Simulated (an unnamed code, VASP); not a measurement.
One calculation of Al, two programs

```xyz
4
Lattice="6.0168 0.0000 0.0000 0.0000 6.0168 0.0000 0.0000 0.0000 2.4930" Properties=species:S:1:pos:R:3 pbc="T T T"
Al    1.2457    3.0084    0.0000
Al    4.7710    3.0084    0.0000
Al    3.0084    1.2457    0.0000
Al    3.0084    4.7710    0.0000
```

Alike in both runs: task relaxation of cell and atoms; functional PBE; k mesh 4 × 4 × 8; occupations gaussian, width 0.1 eV; no spin polarisation.

|  | VASP | unnamed code |
| --- | --- | --- |
| version | VASP 6.6.1 | unnamed code |
| potentials or method | VASP PAW PBE potentials, release 64 (Al), cutoff 600 eV | scalar-relativistic, plane waves, PAW |
| valence electrons in the cell | 12 | 12 |

VASP gave:

```
gap on the k mesh at the Fermi level, each at its own relaxed structure (eV) : none
relaxed volume (Å³/atom)                                                     : 27.69
relaxed cell length with the largest relative difference (Å)                 : 6.361
```

Problem. Estimate the unnamed code's values.

Solution. gap on the k mesh at the Fermi level, each at its own relaxed structure (eV): none; relaxed volume (Å³/atom): 27.71; relaxed cell length with the largest relative difference (Å): 6.364.

A gap of «none» marks a metal or a gap that the smearing closes.

Noted on VASP's run: the volume moved by over 15 %.

Time and hardware:

- unnamed code: 18 s of wall time on 1 thread of an Intel Xeon Platinum 8259CL (Skylake/Cascade Lake), started by `dft run input.yaml --threads 1 --pin off --max-ram 2560MiB --backend cpu --events-out ev --progress --plain --runs-dir out`.

Each time is that of a single run on a host shared with other jobs, which can slow it. The unnamed code's time covers its whole relaxation, of 7 steps. The unnamed code was a development build.
